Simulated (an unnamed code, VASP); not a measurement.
**PbF2 in VASP and in the unnamed code**

Contents of POSCAR:

```
PbF2
1.0
    0.0000000000      2.9570023551      2.9458082836
    2.9458082836      0.0000000000      2.9458082836
    2.9458082836      2.9570023551      0.0000000000
Pb F
1 2
Direct
    0.0000000000      0.0000000000      0.0000000000
    0.2500000000      0.2500000000      0.2500000000
    0.7500000000      0.7500000000      0.7500000000
```

The input INCAR.step1:

```
  ALGO = Normal
  EDIFF = 1E-5
  ENCUT = 660
  GGA = PE
  GGA_COMPAT = False
  ISMEAR = 0
  LASPH = True
  LCHARG = False
  LREAL = False
  LWAVE = True
  NBANDS = 21
  NELM = 120
  PREC = Accurate
  SIGMA = 0.01
```

Contents of INCAR.step2:

```
  ALGO = Normal
  EDIFF = 1E-6
  ENCUT = 660
  GGA_COMPAT = False
  ISIF = 2
  ISMEAR = 0
  ISTART = 1
  LASPH = True
  LCHARG = True
  LELF = True
  LMIXTAU = True
  LREAL = False
  LVHAR = True
  LWAVE = False
  METAGGA = R2SCAN
  NBANDS = 21
  NELM = 120
  PREC = Accurate
  SIGMA = 0.01
```

The input KPOINTS:

```
k-points
0
Gamma
  8 8 8
```

Input for the unnamed code:

```yaml
crystal:
  lattice:
    - [0.0, 2.9570023551, 2.9458082836]
    - [2.9458082836, 0.0, 2.9458082836]
    - [2.9458082836, 2.9570023551, 0.0]
  atoms:
    - { symbol: Pb, position: [0.0, 0.0, 0.0] }
    - { symbol: F, position: [0.25, 0.25, 0.25] }
    - { symbol: F, position: [0.75, 0.75, 0.75] }
kpoints:
  mp_grid: { grid: [8, 8, 8] }
  band_path:
    path:
      - [0.0, 0.0, 0.0]
      - [0.5, 0.0, 0.5]
      - [0.625, 0.25, 0.625]
      - [0.375, 0.375, 0.75]
      - [0.5, 0.5, 0.5]
      - [0.5, 0.25, 0.75]
      - [0.255208, -0.244792, -0.5]
      - [0.0, 0.5, 0.5]
    npoints: 1
hamiltonian:
  xc: r2scan
scf:
  occupations: { method: fixed }
  n_extra_bands: 4
output:
  forces: true
  stress: true
  eigenvalues: true
```

Change from the starting cell: uniaxial_y strain +0.4%.

Alike in both runs: task single point; functional r2SCAN; k mesh 8 × 8 × 8; no spin polarisation.

|  | VASP | unnamed code |
| --- | --- | --- |
| version | VASP 6.6.1 | unnamed code |
| potentials or method | VASP PAW PBE potentials, release 64 (Pb_d, F) | plane waves, PAW |
| plane-wave cutoff (eV) | 660 | 500 |
| occupations | gaussian, width 0.01 eV | fixed |
| valence electrons in the cell | 28 | 28 |

```tsv
	VASP	unnamed code	unnamed code less VASP
gap on the k mesh at the Fermi level (eV)	4.92	4.92	-0.004
pressure (GPa)	0.7	0.9	+0.15
traceless stress, the component that is largest in VASP (GPa)	-0.13	-0.14	-0.001
```

VASP's potentials were made for PBE, not for r2SCAN.

Neither program's run includes spin-orbit coupling.

Time and hardware:

|  | VASP | unnamed code |
| --- | --- | --- |
| wall time | not given | 2.7 s |
| run on | 1 core | 4 threads |
| processor | Intel Xeon 6975P-C (Granite Rapids) | Arm Neoverse V1 |
| launch command | `mpirun -np 1 vasp_std > vasp.out` | `dft run input.yaml --threads 4 --pin off --max-ram 5529MiB --backend cpu --events-out ev --progress --plain --runs-dir out` |

Each run was timed once on a host shared with other jobs, which can slow it. A time includes anything else that the run computed. The unnamed code was a development build.
